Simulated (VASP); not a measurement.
# Ga5As2N3 (I-4m2) in VASP: single point with PBE

Aim: the single point of Ga5As2N3 with PBE.

All numbers are computed with VASP 6.6.1; they aren't measurements. Logs are shortened: lines on timing, memory, paths and dates and some standing lists are left out, and cuts for length are marked.

### Step 1. The cell of the first run

The structure is tetragonal, space group I-4m2 (No. 119). The conventional cell has a = 3.562 Å, b = 3.562 Å, c = 25.040 Å, α = 90.00°, β = 90.00°, γ = 90.00°. Ga (site symmetry 2mm) has 2 N at 2.07 Å and 2 As at 2.38 Å within 2.7 Å. Within 2.7 Å of Ga (site symmetry -4m2) lie 4 N at 2.04 Å. Ga (site symmetry 2mm) has 2 N at 2.07 Å and 2 As at 2.38 Å within 2.7 Å. Within 3.1 Å of As (site symmetry 2mm) lie 4 Ga at 2.38 Å. N (site symmetry 2mm) has 4 Ga at 2.04 to 2.07 Å within 2.7 Å. N (site symmetry -4m2) has 4 Ga at 2.07 Å within 2.7 Å.

### Step 2. Single point, PBE

Input file INCAR:

```
ALGO = Normal
EDIFF = 1E-6
ENCUT = 520
GGA = PE
ISIF = 2
ISMEAR = 0
LASPH = True
LCHARG = False
LREAL = False
LWAVE = False
NBANDS = 56
NELM = 60
PREC = Accurate
SIGMA = 0.1
```

Input file KPOINTS:

```
k-points
0
Gamma
  6 6 6
```

Input file POSCAR:

```
Ga5As2N3
1.0
   -1.7807667542      1.7807667542     12.5198476924
    1.7807667542     -1.7807667542     12.5198476924
    1.7807667542      1.7807667542    -12.5198476924
Ga As N
5 2 3
Direct
    0.9185315930      0.9185315930      0.0000000000
    0.5000000000      0.5000000000      0.0000000000
    0.0814684070      0.0814684070      0.0000000000
    0.7081467073      0.7081467073      0.0000000000
    0.2918532927      0.2918532927      0.0000000000
    0.1447978575      0.6447978575      0.5000000000
    0.3552021425      0.8552021425      0.5000000000
    0.5396455062      0.0396455062      0.5000000000
    0.7500000000      0.2500000000      0.5000000000
    0.9603544938      0.4603544938      0.5000000000
```

Potentials or basis: VASP PAW PBE potentials, release 64 (Ga_d, As, N).

Started as:

```console
$ cat potpaw_PBE.64/Ga_d/POTCAR potpaw_PBE.64/As/POTCAR potpaw_PBE.64/N/POTCAR > POTCAR
$ mpirun -np 1 vasp_std > vasp.out
```

OUTCAR:

```text
EDIFF = 1E-6
   ENCUT = 520
   GGA = PE
   ISIF = 2
   ISMEAR = 0
   LASPH = True
   LREAL = False
   NELM = 60
   PREC = Accurate

 ion  position               nearest neighbor table
   1  0.919  0.919  0.000-  10 2.07  10 2.07   7 2.38   7 2.38
   2  0.500  0.500  0.000-   8 2.04  10 2.04   8 2.04  10 2.04
   3  0.081  0.081  0.000-   8 2.07   8 2.07   6 2.38   6 2.38
   4  0.708  0.708  0.000-   9 2.07   9 2.07   6 2.38   6 2.38
   5  0.292  0.292  0.000-   9 2.07   9 2.07   7 2.38   7 2.38
   6  0.145  0.645  0.500-   3 2.38   3 2.38   4 2.38   4 2.38
   7  0.355  0.855  0.500-   1 2.38   1 2.38   5 2.38   5 2.38
   8  0.540  0.040  0.500-   2 2.04   2 2.04   3 2.07   3 2.07
   9  0.750  0.250  0.500-   5 2.07   4 2.07   5 2.07   4 2.07
  10  0.960  0.460  0.500-   2 2.04   2 2.04   1 2.07   1 2.07

  LATTYP: Found a body centered tetragonal cell.
 ALAT       =     3.5615335084
 C/A-ratio  =     7.0305937950

  Lattice vectors:

 A1 = (  -1.7807667542,   1.7807667542,  12.5198476924)
 A2 = (   1.7807667542,  -1.7807667542,  12.5198476924)
 A3 = (   1.7807667542,   1.7807667542, -12.5198476924)

Analysis of symmetry for initial positions (statically):
=====================================================================
 Subroutine PRICEL returns:
 Original cell was already a primitive cell.

 Routine SETGRP: Setting up the symmetry group for a
 body centered tetragonal supercell.

 Subroutine GETGRP returns: Found  8 space group operations
 (whereof  8 operations were pure point group operations)
 out of a pool of 16 trial point group operations.

The static configuration has the point symmetry D_2d.

Analysis of symmetry for dynamics (positions and initial velocities):
=====================================================================
 Subroutine PRICEL returns:
 Original cell was already a primitive cell.

 Routine SETGRP: Setting up the symmetry group for a
 body centered tetragonal supercell.

 Subroutine GETGRP returns: Found  8 space group operations
 (whereof  8 operations were pure point group operations)
 out of a pool of 16 trial point group operations.

The dynamic configuration has the point symmetry D_2d.

 Subroutine INISYM returns: Found  8 space group operations
 (whereof  8 operations are pure point group operations),
 and found     1 'primitive' translations
[... 116 lines left out ...]
   NFREE  =      0    steps in history (QN), initial steepest desc. (CG)
   ISIF   =      2    stress and relaxation
   ISYM   =      2    0-nonsym 1-usesym 2-fastsym
   POTIM  = 0.5000    time-step for ionic-motion
   TEBEG  =    0.0;   TEEND  =   0.0 temperature during run
   PSTRESS=    0.0 pullay stress
   NELECT =      90.0000    total number of electrons
   NUPDOWN=      -1.0000    fix difference up-down
   EMIN   =  10.00;   EMAX   =-10.00  energy-range for DOS
   EFERMI =   0.00;   METHOD = LEGACY
   ISMEAR =     0;   SIGMA  =   0.10  broadening in eV -4-tet -1-fermi 0-gaus
   EFERMI_NEDOS =   21; number of points for ismear=-14 and -15
   IALGO  =     38    algorithm
   IMIX   =      4    mixing-type and parameters
     AMIX     =   0.40;   BMIX     =  1.00
     AMIX_MAG =   1.60;   BMIX_MAG =  1.00
  volume/ion in A,a.u.               =      15.88       107.17
  Fermi-wavevector in a.u.,A,eV,Ry     =   1.354767  2.560139 24.972049  1.835394
  Thomas-Fermi vector in A             =   2.481911
   LORBIT       =      0    0 simple, 1 ext, 2 COOP (PROOUT), +10 PAW based schemes
   GGA     = PE    functional components
   LHFCALC =     F    Hartree Fock is set to
   AEXX    =    0.0000 exact exchange contribution
   IVDW    =     0    specifies the selected vdW correction
   LEPSILON=     F    determine dielectric tensor
   LRPA    =     F    only Hartree local field effects (RPA)
 non-spin polarized calculation
 Gauss-broadening in eV      SIGMA  =   0.10
  energy-cutoff  :      520.00
  volume of cell :      158.81
 maximum number of plane-waves:      4314
   NGX = 47   NGY = 47   NGZ = 47

 number of electron      89.9999987 magnetization

 Free energy of the ion-electron system (eV)
  ---------------------------------------------------
  ext. energy  EPLUGINS =         0.00000000
  ---------------------------------------------------
  free energy    TOTEN  =       -50.04482530 eV

  energy without entropy =      -50.03532928  energy(sigma->0) =      -50.04007729

 E-fermi :   5.4963     XC(G=0): -10.5915

 val. band max:        5.4842003753   @ k =   0.5000   0.0000  -0.0000
 cond. band min:       5.5034341928   @ k =   0.5000   0.5000   0.5000
 fundamental gap:      0.0192338175
 Fermi energy:         5.4962870682

 k-point     1 :       0.0000    0.0000    0.0000
  band No.  band energies     occupation
      1     -11.0402      2.00000
      2     -10.7894      2.00000
      3     -10.7876      2.00000
      4      -9.8379      2.00000
      5      -9.8379      2.00000
      6      -9.8129      2.00000
[... 1405 lines left out ...]
     55      11.0995      0.00000
     56      11.2593      0.00000

 [... further k-points ...]

------------------------ aborting loop because EDIFF is reached ----------------------------------------

  FORCE on cell =-STRESS in cart. coord.  units (eV):
  Direction    XX          YY          ZZ          XY          YZ          ZX
  --------------------------------------------------------------------------------------
  -------------------------------------------------------------------------------------
  Total        0.2961527      0.2961527      0.0302451      0.0000000      0.0000000     -0.0000000
  in kB        2.9878115      2.9878115      0.3051350      0.0000000      0.0000000     -0.0000000
  external PRESSURE =       2.0935860 kB  Pullay stress =       0.0000000 kB

 VOLUME and BASIS-vectors are now :
 -----------------------------------------------------------------------------
  energy-cutoff  :      520.00
  volume of cell :      158.81
      direct lattice vectors                 reciprocal lattice vectors
    -1.780766754  1.780766754 12.519847692     0.000000000  0.280777928  0.039936588
     1.780766754 -1.780766754 12.519847692     0.280777928  0.000000000  0.039936588
     1.780766754  1.780766754-12.519847692     0.280777928  0.280777928  0.000000000

 POSITION                                       TOTAL-FORCE (eV/Angst)
 -----------------------------------------------------------------------------------
      0.00000      0.00000     22.99975        -0.000000      0.000000     -0.012858
      0.00000      0.00000     12.51985         0.000000     -0.000000     -0.000000
      0.00000      0.00000      2.03994        -0.000000      0.000000      0.012858
      0.00000      0.00000     17.73178         0.000000     -0.000000      0.005932
      0.00000      0.00000      7.30792         0.000000     -0.000000     -0.005932
      1.78077      0.00000      3.62569         0.000000     -0.000000     -0.003824
      1.78077     -0.00000      8.89415         0.000000     -0.000000      0.003824
      0.00000      1.78077      0.99271        -0.000000     -0.000000     -0.014330
      0.00000      1.78077      6.25992         0.000000     -0.000000     -0.000000
      0.00000      1.78077     11.52714         0.000000      0.000000      0.014330
 -----------------------------------------------------------------------------------
    total drift:                               -0.000003      0.000003      0.000000

  FREE ENERGIE OF THE ION-ELECTRON SYSTEM (eV)
  ---------------------------------------------------
  free  energy   TOTEN  =       -50.0448253041 eV

  energy  without entropy=      -50.0353292826  energy(sigma->0) =      -50.04007729
```

OSZICAR:

```text
N       E                     dE             d eps       ncg     rms          rms(c)
DAV:   1     0.993921431631E+03    0.99392E+03   -0.40308E+04  3728   0.264E+03
DAV:   2     0.154938964506E+03   -0.83898E+03   -0.79914E+03  3408   0.735E+02
[... 10 lines left out ...]
DAV:  13    -0.500448025710E+02    0.10136E-03   -0.80603E-04  4760   0.551E-01    0.301E-02
DAV:  14    -0.500448382561E+02   -0.35685E-04   -0.52335E-04  4760   0.147E-01    0.322E-02
DAV:  15    -0.500448314090E+02    0.68471E-05   -0.76417E-05  3976   0.619E-02    0.224E-02
DAV:  16    -0.500448285443E+02    0.28647E-05   -0.93245E-06  3872   0.215E-02    0.153E-02
DAV:  17    -0.500448264809E+02    0.20635E-05   -0.42918E-06  3192   0.144E-02    0.848E-03
DAV:  18    -0.500448252142E+02    0.12667E-05   -0.41713E-06  3536   0.314E-02    0.168E-03
DAV:  19    -0.500448253041E+02   -0.89894E-07   -0.79777E-07  2328   0.681E-03
   1 F= -.50044825E+02 E0= -.50040077E+02  d E =-.949602E-02
```

Run time: 87 min. Hardware: 1 thread of Intel Xeon 8259CL, shared host; peak memory 1.6 GiB.

What came out:

| Item | Value |
| --- | --- |
| Free energy | -50.0448 eV |
| Pressure | 0.2 GPa |
| Largest force | 0.014 eV/Å |
| Band gap on the k mesh | zero (bands 45 and 46 overlap by 0.23 eV) |

Forces on the atoms (eV/Å):
```
Ga   0.000  0.000 -0.013
Ga   0.000  0.000  0.000
Ga   0.000  0.000  0.013
Ga   0.000  0.000  0.006
Ga   0.000  0.000 -0.006
As   0.000  0.000 -0.004
As   0.000  0.000  0.004
N    0.000  0.000 -0.014
N    0.000  0.000  0.000
N    0.000  0.000  0.014
```

Caveat: semilocal functionals underestimate gaps, and a narrow one can read as zero.
